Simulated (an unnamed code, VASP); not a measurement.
## Two plane-wave programs on Ba

```
CELL_PARAMETERS angstrom
-2.37894 2.37894 2.37894
2.37894 -2.37894 2.37894
2.37894 2.37894 -2.37894
ATOMIC_POSITIONS crystal
Ba 0.00000 0.00000 0.00000
```

Alike in both runs: task single point; functional LDA; k mesh 2 × 2 × 2; occupations fermi-dirac, width 0.1 eV; no spin polarisation.

|  | VASP | unnamed code |
| --- | --- | --- |
| version | VASP 6.6.1 | unnamed code |
| potentials or method | VASP PAW LDA potentials, release 64 (Ba_sv), cutoff 520 eV | plane waves (420 eV) with PAW, scalar-relativistic |
| valence electrons in the cell | 10 | 10 |

```csv
,VASP,unnamed code,unnamed code less VASP
pressure (GPa),-5.7,-5.7,+0.01
```

LDA's correlation is that of Perdew and Zunger in VASP and of Perdew and Wang (1992) in the unnamed code.

The k mesh is coarse, so the values compare programs but aren't converged. Neither program's run includes spin-orbit coupling.

Time and hardware:

- unnamed code: 0.33 s of wall time on 2 threads of an Arm Neoverse V1, started by `dft run input.yaml --threads 2 --pin off --max-ram 5120MiB --backend cpu --events-out ev --progress --plain --runs-dir out`.

Each run was timed once on a shared host, so it is rough. A run may also have computed things that aren't shown. The unnamed code was a development build. These times show the scale of the cost.
